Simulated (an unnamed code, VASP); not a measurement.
## BaGa2H2: VASP beside the unnamed code

Contents of INCAR:

```
SYSTEM = BaGa2H2
  PREC = Accurate
  ENCUT = 520
  EDIFF = 1E-6
  ISMEAR = 0
  SIGMA = 0.15
  LREAL = .False.
  LASPH = .True.
  NELM = 100
  ALGO = Normal
  ISIF = 2
  LWAVE = .False.
  LCHARG = .True.
  GGA = CA
  LELF = .True.
  LVHAR = .True.
  NBANDS = 27
```

The input KPOINTS:

```
regular mesh
0
Gamma
  12 12 10
  0 0 0
```

Contents of POSCAR:

```
BaGa2H2
1.0
    4.5285988553      0.0000000000      0.0000000000
   -2.2642994276      3.9218816522      0.0000000000
    0.0000000000      0.0000000000      4.8991000000
Ba Ga H
1 2 2
Direct
    0.0000000000      0.0000000000      0.0000000000
    0.3333333333      0.6666666667      0.4680000000
    0.6666666667      0.3333333333      0.5320000000
    0.3333333333      0.6666666667      0.1232000000
    0.6666666667      0.3333333333      0.8768000000
```

Input for the unnamed code:

```yaml
crystal:
  lattice:
    - [4.5285988553, 0.0, 0.0]
    - [-2.2642994276, 3.9218816522, 0.0]
    - [0.0, 0.0, 4.8991]
  atoms:
    - { symbol: Ba, position: [0.0, 0.0, 0.0] }
    - { symbol: Ga, position: [0.3333333333, 0.6666666667, 0.468] }
    - { symbol: Ga, position: [0.6666666667, 0.3333333333, 0.532] }
    - { symbol: H, position: [0.3333333333, 0.6666666667, 0.1232] }
    - { symbol: H, position: [0.6666666667, 0.3333333333, 0.8768] }
basis:
  ecutwfc: 420
kpoints:
  mp_grid: { grid: [12, 12, 10] }
hamiltonian:
  xc: lda
scf:
  occupations: { method: gaussian, width: 0.15 }
output:
  forces: true
  stress: true
  eigenvalues: true
```

Alike in both runs: task single point; functional LDA; k mesh 12 × 12 × 10; occupations gaussian, width 0.15 eV; no spin polarisation.

|  | VASP | unnamed code |
| --- | --- | --- |
| version | VASP 6.6.1 | unnamed code |
| potentials or method | VASP PAW LDA potentials, release 64 (Ba_sv, Ga_d, H) | scalar-relativistic, plane waves, PAW |
| plane-wave cutoff (eV) | 520 | 420 |
| valence electrons in the cell | 38 | 38 |

```tsv
	VASP	unnamed code	unnamed code less VASP
gap on the k mesh at the Fermi level (eV)	none	none	-
pressure (GPa)	-3.0	-3.5	-0.49
traceless stress, the component that is largest in VASP (GPa)	0.26	0.30	+0.036
rms of the force components (eV/Å)	0.025	0.020	-0.0048
```

LDA's correlation is that of Perdew and Zunger in VASP and of Perdew and Wang (1992) in the unnamed code. Atom by atom the forces differ by 0.005 eV/Å (rms over components). A gap of «none» marks a metal or a gap that the smearing closes.

Neither program's run includes spin-orbit coupling.
